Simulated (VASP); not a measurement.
Wanted: the native input for a VASP 6.6.1 run.

```
Task                   : single point
Functional             : PBEsol
Potentials or basis    : VASP PAW PBE potentials, release 64 (In_d)
Cutoff                 : 500 eV
k mesh                 : 8 × 8 × 8
Occupations            : fermi-dirac, width 0.05 eV
Spin                   : no spin polarisation
Dipole correction      : no
Further INCAR settings : ALGO = Normal; EDIFF = 1e-06; NBANDS = 12
```

The structure of In lies in POSCAR:

```
In
1.0
   -1.8448747352      1.8448747352      1.8825252400
    1.8448747352     -1.8448747352      1.8825252400
    1.9201757448      1.9201757448     -1.8825252400
In
1
Direct
    0.0000000000      0.0000000000      0.0000000000
```

These files were run (other wordings do the same):

INCAR

```
SYSTEM = In
ALGO = Normal
EDIFF = 1E-6
ENCUT = 500
GGA = PS
GGA_COMPAT = .False.
ISIF = 2
ISMEAR = -1
LASPH = .True.
LCHARG = .False.
LREAL = .False.
LWAVE = .False.
NBANDS = 12
NELM = 120
PREC = Accurate
SIGMA = 0.05
```

KPOINTS

```
k-points
0
Gamma
  8 8 8
  0 0 0
```

Potentials or basis: VASP PAW PBE potentials, release 64 (In_d).

Command:

```console
$ cat potpaw_PBE.64/In_d/POTCAR > POTCAR
$ mpirun -np 1 vasp_std > vasp.out
```

Results of the run:

The pressure is -1.1 GPa and the band gap on the k mesh is zero (an odd number of electrons rules out a gap without spin polarisation).

Caveat: the PAW data sets were made with another functional, which shifts forces and pressure a little; spin-orbit coupling is left out, which moves the levels of the heavy elements.

It took 17 s on 1 thread of Intel(R) Xeon(R) Platinum 8375C CPU @ 2.90GHz (Ice Lake), on a shared host, peak memory 0.15 GiB.
